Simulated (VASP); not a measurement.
Wanted: the native input for a VASP 6.6.1 run.

- Task: single point
- Functional: PBE
- Potentials or basis: VASP PAW PBE potentials, release 64 (Be, Cd, Te)
- Cutoff: 600 eV
- k mesh: 5 × 5 × 2
- Occupations: gaussian, width 0.2 eV
- Spin: no spin polarisation
- Dipole correction: no
- Further INCAR settings: ALGO = Normal; EDIFF = 1e-06; NBANDS = 26

The structure of Be2CdTe3 lies in POSCAR:

```
Be2CdTe3
1.0
    4.2043318473      0.0000000000      0.0000000000
   -2.1021659237      3.6410581857      0.0000000000
    0.0000000000      0.0000000000     10.5205112195
Be Cd Te
2 1 3
Direct
    0.6666666667      0.3333333333      0.6522202502
    0.3333333333      0.6666666667      0.3480389642
    0.0000000000      0.0000000000      0.0099555771
    0.6666666667      0.3333333333      0.8829575405
    0.0000000000      0.0000000000      0.2762970910
    0.3333333333      0.6666666667      0.5805305770
```

The input as run:

INCAR

```
SYSTEM = Be2CdTe3
ALGO = Normal
EDIFF = 1E-6
ENCUT = 600
GGA = PE
GGA_COMPAT = .FALSE.
ISIF = 2
ISMEAR = 0
LASPH = .TRUE.
LCHARG = .TRUE.
LELF = .TRUE.
LREAL = .FALSE.
LVHAR = .TRUE.
LWAVE = .FALSE.
NBANDS = 26
NELM = 120
PREC = Accurate
SIGMA = 0.2
```

KPOINTS

```
k-points
0
G
  5 5 2
  0 0 0
```

Potentials or basis: VASP PAW PBE potentials, release 64 (Be, Cd, Te).

The run is started by

```sh
$ cat potpaw_PBE.64/Be/POTCAR potpaw_PBE.64/Cd/POTCAR potpaw_PBE.64/Te/POTCAR > POTCAR
$ mpirun -np 1 vasp_std > vasp.out
```

It gave:

```json
{"Pressure": "0.2 GPa", "Largest force": "0.070 eV/Å", "Band gap on the k mesh": "1.56 eV"}
```

Caveat: spin-orbit coupling is left out, which moves the levels of the heavy elements.

Wall time 44 s on 1 thread of Intel Xeon 8481C, with other jobs on the host, peak memory 0.34 GiB.
